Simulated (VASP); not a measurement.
# NaCl (P-3m1) in VASP: relaxation of cell and atoms with PBE

Aim: the relaxation of cell and atoms of NaCl with PBE.

All numbers are computed with VASP 6.6.1; they aren't measurements. Logs are shortened: lines on timing, memory, paths and dates and some standing lists are left out, and cuts for length are marked.

## 1. The cell of the first run

Symmetry: P-3m1, No. 164, trigonal system. Conventional cell: a = 4.027 Å, b = 4.027 Å, c = 16.439 Å, α = 90.00°, β = 90.00°, γ = 120.00°. Na (site symmetry 3m) has 6 Cl at 2.85 Å within 3.8 Å. Within 3.8 Å of Na (site symmetry 3m) lie 6 Cl at 2.85 Å. Na (site symmetry -3m) has 6 Cl at 2.85 Å within 3.8 Å. Cl (site symmetry 3m) has 6 Na at 2.85 Å and 1 Cl at 3.29 Å within 3.8 Å. Cl (site symmetry 3m) has 6 Na at 2.85 Å within 3.8 Å. Cl (site symmetry -3m) has 6 Na at 2.85 Å and 2 Cl at 3.29 Å within 3.8 Å.

## 2. Relaxation of cell and atoms, PBE

Contents of INCAR:

```
SYSTEM = NaCl
ALGO     = Normal         ! electronic algorithm
EDIFF    = 1E-7           ! SCF threshold, eV
EDIFFG   = -0.01          ! ionic threshold
ENCUT    = 500            ! plane-wave cutoff, eV
GGA      = PE             ! functional
GGA_COMPAT= .FALSE.      
IBRION   = 2              ! ionic algorithm
ISIF     = 3              ! what is computed and relaxed
ISMEAR   = 0              ! smearing method
LASPH    = .TRUE.         ! aspherical terms in the spheres
LCHARG   = .FALSE.        ! write CHGCAR
LREAL    = .FALSE.        ! projectors in reciprocal space
LWAVE    = .FALSE.        ! write WAVECAR
NELM     = 120            ! most SCF steps
NELMIN   = 4            
NSW      = 65             ! ionic steps
PREC     = Accurate       ! precision mode
SIGMA    = 0.02           ! smearing width, eV
```

Contents of KPOINTS:

```
k-points
0
G
  9 9 3
  0 0 0
```

Contents of POSCAR:

```
NaCl
1.0
    4.0267341621      0.0000000000      0.0000000000
   -2.0133670810      3.4872540787      0.0000000000
    0.0000000000      0.0000000000     16.4390862174
Na Cl
5 5
Direct
    0.0000000000      0.0000000000      0.0000000000
    0.3333333333      0.6666666667      0.2000000000
    0.6666666667      0.3333333333      0.4000000000
    0.0000000000      0.0000000000      0.6000000000
    0.3333333333      0.6666666667      0.8000000000
    0.6666666667      0.3333333333      0.1000000000
    0.0000000000      0.0000000000      0.3000000000
    0.3333333333      0.6666666667      0.5000000000
    0.6666666667      0.3333333333      0.7000000000
    0.6666666667      0.3333333333      0.9000000000
```

Potentials or basis: VASP PAW PBE potentials, release 64 (Na_pv, Cl).

Run with:

```bash
> cat potpaw_PBE.64/Na_pv/POTCAR potpaw_PBE.64/Cl/POTCAR > POTCAR
> mpirun -np 1 vasp_std > vasp.out
```

OUTCAR:

```text
SYSTEM = NaCl
   EDIFF = 1E-7
   EDIFFG = -0.01
   ENCUT = 500
   GGA = PE
   IBRION = 2
   ISIF = 3
   ISMEAR = 0
   LASPH = .TRUE.
   LREAL = .FALSE.
   NELM = 120
   NELMIN = 4
   NSW = 65
   PREC = Accurate

 ion  position               nearest neighbor table
   1  0.000  0.000  0.000-
   2  0.333  0.667  0.200-
   3  0.667  0.333  0.400-
   4  0.000  0.000  0.600-
   5  0.333  0.667  0.800-
   6  0.667  0.333  0.100-
   7  0.000  0.000  0.300-
   8  0.333  0.667  0.500-
   9  0.667  0.333  0.700-
  10  0.667  0.333  0.900-

  LATTYP: Found a hexagonal cell.
 ALAT       =     4.0267341621
 C/A-ratio  =     4.0824860931

  Lattice vectors:

 A1 = (   4.0267341621,   0.0000000000,   0.0000000000)
 A2 = (  -2.0133670810,   3.4872540787,   0.0000000000)
 A3 = (   0.0000000000,   0.0000000000,  16.4390862174)

Analysis of symmetry for initial positions (statically):
=====================================================================
 Subroutine PRICEL returns:
 Original cell was already a primitive cell.

 Routine SETGRP: Setting up the symmetry group for a
 hexagonal supercell.

 Subroutine GETGRP returns: Found 12 space group operations
 (whereof  6 operations were pure point group operations)
 out of a pool of 24 trial point group operations.

The static configuration has the point symmetry C_3v.
 The point group associated with its full space group is D_3d.

Analysis of symmetry for dynamics (positions and initial velocities):
=====================================================================
 Subroutine PRICEL returns:
 Original cell was already a primitive cell.

 Routine SETGRP: Setting up the symmetry group for a
 hexagonal supercell.

 Subroutine GETGRP returns: Found 12 space group operations
 (whereof  6 operations were pure point group operations)
 out of a pool of 24 trial point group operations.

The dynamic configuration has the point symmetry C_3v.
 The point group associated with its full space group is D_3d.

 Subroutine INISYM returns: Found 12 space group operations
 (whereof  6 operations are pure point group operations),
 and found     1 'primitive' translations

----------------------------------------------------------------------------------------

[... 127 lines left out ...]
     AMIX     =   0.40;   BMIX     =  1.00
     AMIX_MAG =   1.60;   BMIX_MAG =  1.00
  volume/ion in A,a.u.               =      23.08       155.78
  Fermi-wavevector in a.u.,A,eV,Ry     =   1.099857  2.078428 16.458760  1.209685
  Thomas-Fermi vector in A             =   2.236258
   LORBIT       =      0    0 simple, 1 ext, 2 COOP (PROOUT), +10 PAW based schemes
   GGA     = PE    functional components
   LHFCALC =     F    Hartree Fock is set to
   AEXX    =    0.0000 exact exchange contribution
   IVDW    =     0    specifies the selected vdW correction
   LEPSILON=     F    determine dielectric tensor
   LRPA    =     F    only Hartree local field effects (RPA)
 conjugate gradient relaxation of ions
 non-spin polarized calculation
 Gauss-broadening in eV      SIGMA  =   0.02
  energy-cutoff  :      500.00
  volume of cell :      230.84
 maximum number of plane-waves:      5916
 NGX is ok and might be reduce to    30

--------------------------------------- Ionic step        1  -------------------------------------------

 number of electron      69.9999942 magnetization

 Free energy of the ion-electron system (eV)
  ---------------------------------------------------
  ext. energy  EPLUGINS =         0.00000000
  ---------------------------------------------------
  free energy    TOTEN  =       -33.54844725 eV

  energy without entropy =      -33.54844725  energy(sigma->0) =      -33.54844725

------------------------ aborting loop because EDIFF is reached ----------------------------------------

  FORCE on cell =-STRESS in cart. coord.  units (eV):
  Direction    XX          YY          ZZ          XY          YZ          ZX
  --------------------------------------------------------------------------------------
  -------------------------------------------------------------------------------------
  Total       -0.4425145     -0.4425145      2.6969178     -0.0000000      0.0000000      0.0000000
  in kB       -3.0713114     -3.0713114     18.7181993     -0.0000000      0.0000000      0.0000000
  external PRESSURE =       4.1918588 kB  Pullay stress =       0.0000000 kB
[... 113 lines left out ...]
  FREE ENERGIE OF THE ION-ELECTRON SYSTEM (eV)
  ---------------------------------------------------
  free  energy   TOTEN  =       -33.6192499436 eV

  energy  without entropy=      -33.6192499436  energy(sigma->0) =      -33.61924994

[... ionic steps 4 to 10 ...]

--------------------------------------- Ionic step       11  -------------------------------------------

 number of electron      70.0000014 magnetization

------------------------ aborting loop because EDIFF is reached ----------------------------------------
[... 83 lines left out ...]
--------------------------------------- Ionic step       13  -------------------------------------------

 number of electron      70.0000020 magnetization

 Free energy of the ion-electron system (eV)
  ---------------------------------------------------
  ext. energy  EPLUGINS =         0.00000000
  ---------------------------------------------------
  free energy    TOTEN  =       -33.64163159 eV

  energy without entropy =      -33.64163159  energy(sigma->0) =      -33.64163159

 E-fermi :  -0.6492     XC(G=0):  -7.9944

 val. band max:       -0.8139996242   @ k =   0.0000   0.0000   0.0000
 cond. band min:       3.9445596899   @ k =   0.0000   0.0000   0.0000
 fundamental gap:      4.7585593142
 Fermi energy:        -0.6491801679

 k-point     1 :       0.0000    0.0000    0.0000
  band No.  band energies     occupation
      1     -22.0646      2.00000
      2     -22.0646      2.00000
      3     -22.0641      2.00000
      4     -22.0641      2.00000
      5     -22.0584      2.00000
      6     -22.0497      2.00000
[... 1069 lines left out ...]
     41       8.0474      0.00000
     42       8.1837      0.00000

 [... further k-points ...]

------------------------ aborting loop because EDIFF is reached ----------------------------------------

  FORCE on cell =-STRESS in cart. coord.  units (eV):
  Direction    XX          YY          ZZ          XY          YZ          ZX
  --------------------------------------------------------------------------------------
  -------------------------------------------------------------------------------------
  Total        0.0500408      0.0500408      0.0905036      0.0000000     -0.0000000      0.0000000
  in kB        0.3446858      0.3446858      0.6233969      0.0000000     -0.0000000      0.0000000
  external PRESSURE =       0.4375895 kB  Pullay stress =       0.0000000 kB
[... 25 lines left out ...]
  FREE ENERGIE OF THE ION-ELECTRON SYSTEM (eV)
  ---------------------------------------------------
  free  energy   TOTEN  =       -33.6416315928 eV

  energy  without entropy=      -33.6416315928  energy(sigma->0) =      -33.64163159

 reached required accuracy - stopping structural energy minimisation
```

OSZICAR:

```text
N       E                     dE             d eps       ncg     rms          rms(c)
DAV:   1     0.765885488826E+03    0.76589E+03   -0.33196E+04  2692   0.168E+03
DAV:   2     0.701922045556E+02   -0.69569E+03   -0.67906E+03  2996   0.441E+02
DAV:   3    -0.297590596398E+02   -0.99951E+02   -0.99046E+02  2986   0.170E+02
[... 165 lines left out ...]
DAV:   4    -0.336416379320E+02    0.13066E-03   -0.91658E-05  3740   0.717E-02    0.332E-02
DAV:   5    -0.336416312949E+02    0.66371E-05   -0.11925E-05  3552   0.222E-02    0.716E-03
DAV:   6    -0.336416314308E+02   -0.13588E-06   -0.14159E-06  3544   0.820E-03    0.420E-03
DAV:   7    -0.336416315985E+02   -0.16773E-06   -0.32912E-07  2644   0.399E-03    0.893E-04
DAV:   8    -0.336416315928E+02    0.56752E-08   -0.55057E-08  2182   0.201E-03
  13 F= -.33641632E+02 E0= -.33641632E+02  d E =-.149564E-03
```

CONTCAR:

```text
NaCl
   1.00000000000000
     3.9785723624450666   -0.0000000000007097   -0.0000000000000000
    -1.9892861811737461    3.4455447367059353    0.0000000000000000
     0.0000000000000000    0.0000000000000000   16.9678349974469107
  Na              Cl
     5     5
Direct
     0.0000000000000000    1.0000000000000000    0.0038031704343129
     0.3333333332999970    0.6666666667000030    0.2048663180453432
     0.6666666667000030    0.3333333332999970    0.3999999999999986
     0.0000000000000000    0.0000000000000000    0.5951336819546611
     0.3333333332999970    0.6666666667000030    0.7961968295656843
     0.6666666667000030    0.3333333332999970    0.1073992380459702
     1.0000000000000000    0.0000000000000000    0.3024365253630911
     0.3333333332999970    0.6666666667000030    0.4975634746369060
     0.6666666667000030    0.3333333332999970    0.6926007619540341
     0.6666666667000030    0.3333333332999970    0.8999999999999986

  0.00000000E+00  0.00000000E+00  0.00000000E+00
  0.00000000E+00  0.00000000E+00  0.00000000E+00
  0.00000000E+00  0.00000000E+00  0.00000000E+00
  0.00000000E+00  0.00000000E+00  0.00000000E+00
  0.00000000E+00  0.00000000E+00  0.00000000E+00
  0.00000000E+00  0.00000000E+00  0.00000000E+00
  0.00000000E+00  0.00000000E+00  0.00000000E+00
  0.00000000E+00  0.00000000E+00  0.00000000E+00
  0.00000000E+00  0.00000000E+00  0.00000000E+00
  0.00000000E+00  0.00000000E+00  0.00000000E+00
```

Wall time 26 min (1 thread of Intel Xeon 6975P-C (Granite Rapids), shared host); peak memory 0.46 GiB.

What came out:

- Free energy: -33.6416 eV
- Relaxed volume: 23.26 Å³/atom
- Relaxed cell: a = 3.979 Å, b = 3.979 Å, c = 16.968 Å, α = 90.00°, β = 90.00°, γ = 120.00°
- Space group after relaxing (to 0.1 Å): P-3m1 (No. 164)
- Energy gained by relaxing: 9.3 meV/atom
- Ionic steps: 13
- Pressure after relaxing: 0.0 GPa
- Largest force after relaxing: 0.010 eV/Å
- Band gap on the k mesh: 4.76 eV

Forces on the atoms (eV/Å):
```
Na   0.000  0.000 -0.001
Na   0.000  0.000  0.010
Na   0.000  0.000  0.000
Na   0.000  0.000 -0.010
Na   0.000  0.000  0.001
Cl   0.000  0.000 -0.007
Cl   0.000  0.000  0.000
Cl   0.000  0.000  0.000
Cl   0.000  0.000  0.007
Cl   0.000  0.000  0.000
```

Step by step:
```
step  energy change (eV)  largest force (eV/Å)  pressure (GPa)  volume (Å³)
   1              0.0000                0.3518            0.42       230.84
   2             -0.0404                0.2442            0.14       232.85
   3             -0.0708                0.0988           -0.46       237.79
   4             -0.0724                0.0898           -0.36       236.90
   5             -0.0789                0.0821           -0.16       234.70
   6             -0.0818                0.0711            0.11       231.92
   7             -0.0844                0.0541            0.10       232.07
   8             -0.0892                0.0620            0.05       232.50
   9             -0.0858                0.1200           -0.03       233.38
  10             -0.0899                0.0783            0.02       232.77
  11             -0.0927                0.0263           -0.03       233.29
  12             -0.0930                0.0172           -0.06       233.56
  13             -0.0932                0.0100            0.04       232.60
```

Final structure:
```
CELL_PARAMETERS angstrom
3.97857 0.00000 0.00000
-1.98929 3.44554 0.00000
0.00000 0.00000 16.96784
ATOMIC_POSITIONS crystal
Na 0.00000 0.00000 0.00380
Na 0.33333 0.66667 0.20487
Na 0.66667 0.33333 0.40000
Na 0.00000 0.00000 0.59513
Na 0.33333 0.66667 0.79620
Cl 0.66667 0.33333 0.10740
Cl 0.00000 0.00000 0.30244
Cl 0.33333 0.66667 0.49756
Cl 0.66667 0.33333 0.69260
Cl 0.66667 0.33333 0.90000
```

Levels at points of the mesh, in eV from the valence-band top:
```tsv
k point	band 33	band 34	band 35	band 36	band 37	band 38
(0.00, 0.00, 0.00)	-0.01	-0.01	0.00	4.76	5.81	5.81
```

A k mesh can miss the band edges.
